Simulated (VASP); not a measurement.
Here is a VASP 6.6.1 calculation.

File INCAR:

```
SYSTEM = FeSi32
ALGO = Normal
EDIFF = 1E-8
ENCUT = 520
GGA = PE
GGA_COMPAT = .False.
ISIF = 2
ISMEAR = 0
ISPIN = 2
LASPH = .True.
LCHARG = .False.
LEFG = .True.
LMAXMIX = 4
LORBIT = 11
LREAL = .False.
LWAVE = .False.
MAGMOM = 0 0 0 0 0 0 0 0.01 0.01 0.01 0 0 0.01 0 0 0 0 -0.01 0 -0.01 -0.01 -0.01 -0.01 -0.01 0 -0.01 0 -0.01 -0.01 -0.01 -0.01 -0.01 1.26
NBANDS = 94
NELECT = 135.0
NELM = 200
NUPDOWN = 1.0
PREC = Accurate
SIGMA = 0.01
```

File KPOINTS:

```
Automatic mesh
0
Gamma
  1 1 1
  0.25 0.25 0.25
```

File POSCAR:

```
FeSi32
1.0
   -5.4697269702      5.4697269702      5.4697269702
    5.4697269702     -5.4697269702      5.4697269702
    5.4697269702      5.4697269702     -5.4697269702
Si Fe
32 1
Direct
    0.0000000000      0.0000000000      0.2500000000
    0.0000000000      0.2500000000      0.0000000000
    0.0000000000      0.5000000000      0.7500000000
    0.0000000000      0.7500000000      0.5000000000
    0.2500000000      0.0000000000      0.0000000000
    0.2500000000      0.2500000000      0.7500000000
    0.2500000000      0.5000000000      0.5000000000
    0.2500000000      0.7500000000      0.2500000000
    0.5000000000      0.0000000000      0.7500000000
    0.5000000000      0.2500000000      0.5000000000
    0.5000000000      0.5000000000      0.2500000000
    0.5000000000      0.7500000000      0.0000000000
    0.7500000000      0.0000000000      0.5000000000
    0.7500000000      0.2500000000      0.2500000000
    0.7500000000      0.5000000000      0.0000000000
    0.7500000000      0.7500000000      0.7500000000
    0.0000000000      0.0000000000      0.5000000000
    0.0000000000      0.2500000000      0.2500000000
    0.0000000000      0.5000000000      0.0000000000
    0.0000000000      0.7500000000      0.7500000000
    0.2500000000      0.0000000000      0.2500000000
    0.2500000000      0.2500000000      0.0000000000
    0.2500000000      0.5000000000      0.7500000000
    0.2500000000      0.7500000000      0.5000000000
    0.5000000000      0.0000000000      0.0000000000
    0.5000000000      0.2500000000      0.7500000000
    0.5000000000      0.5000000000      0.5000000000
    0.5000000000      0.7500000000      0.2500000000
    0.7500000000      0.0000000000      0.7500000000
    0.7500000000      0.2500000000      0.5000000000
    0.7500000000      0.5000000000      0.2500000000
    0.7500000000      0.7500000000      0.0000000000
    0.5000000000      0.0000000000      0.5000000000
```

Potentials or basis: VASP PAW PBE potentials, release 64 (Si, Fe).

Run with:

```console
$ cat potpaw_PBE.64/Si/POTCAR potpaw_PBE.64/Fe/POTCAR > POTCAR
$ mpirun -np 1 vasp_std > vasp.out
```

(1) Predict the largest force.

Results:

(1) 0.624 eV/Å.

Caveat: the k points lie up to 0.81 Å⁻¹ apart, too coarse for converged energies, forces and pressures; the cell carries a net charge on a neutralising background, which shifts energy and pressure; without QUAD_EFG the Cq values of the log hold for a quadrupole moment of 1 mb, not for the nuclei; the total moment is fixed, so each spin has its own Fermi level and the state may be an excited one.

Run time: the VASP run behind this (33 atoms in its input) took 8.7 min on one MPI rank of virtual AMD Turin. The host was shared with other jobs.
